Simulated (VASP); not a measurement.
The system is MgSe.

```
Se Mg
1.0
     0.00000    2.90832    2.90832
     2.90832    0.00000    2.90832
     2.90832    2.90832    0.00000
Se Mg
1 1
Direct
  0.75000 0.75000 0.75000
  0.00000 0.00000 0.00000
```

Base run:

* Program: VASP 6.6.1
* Functional: PBE
* Potentials or basis: VASP PAW PBE potentials, release 64 (Se, Mg)
* Cutoff: 600 eV
* k mesh: 8 × 8 × 8
* Occupations: fermi-dirac, width 0.05 eV
* Spin: no spin polarisation

Its results: band gap on the k mesh 2.94 eV; pressure 4.9 GPa.

**Question.** The run is repeated on the same cell with these changes: functional from PBE to PBE0; cutoff from 600 eV to 520 eV; k mesh from 8 × 8 × 8 to 4 × 4 × 4. What comes out?

**Answer.** Band gap on the k mesh 4.65 eV; pressure 3.7 GPa.

Several settings changed at once.

Caveats: some runs use coarse meshes; the cell stands under pressure (at least some runs); the PAW data sets were made with another functional, which shifts forces and pressure a little (at least some runs).

A k mesh can miss the band edges.

Wall time of the runs with 2 atoms in the input: PBE single point, 22 s on one MPI rank of AMD EPYC 7R13 (Zen 3); PBE0 single point, 48 s on one MPI rank of Intel Xeon 6975P-C (Granite Rapids). Each time covers all that its run computed. The hosts were shared with other jobs, which can slow a run.
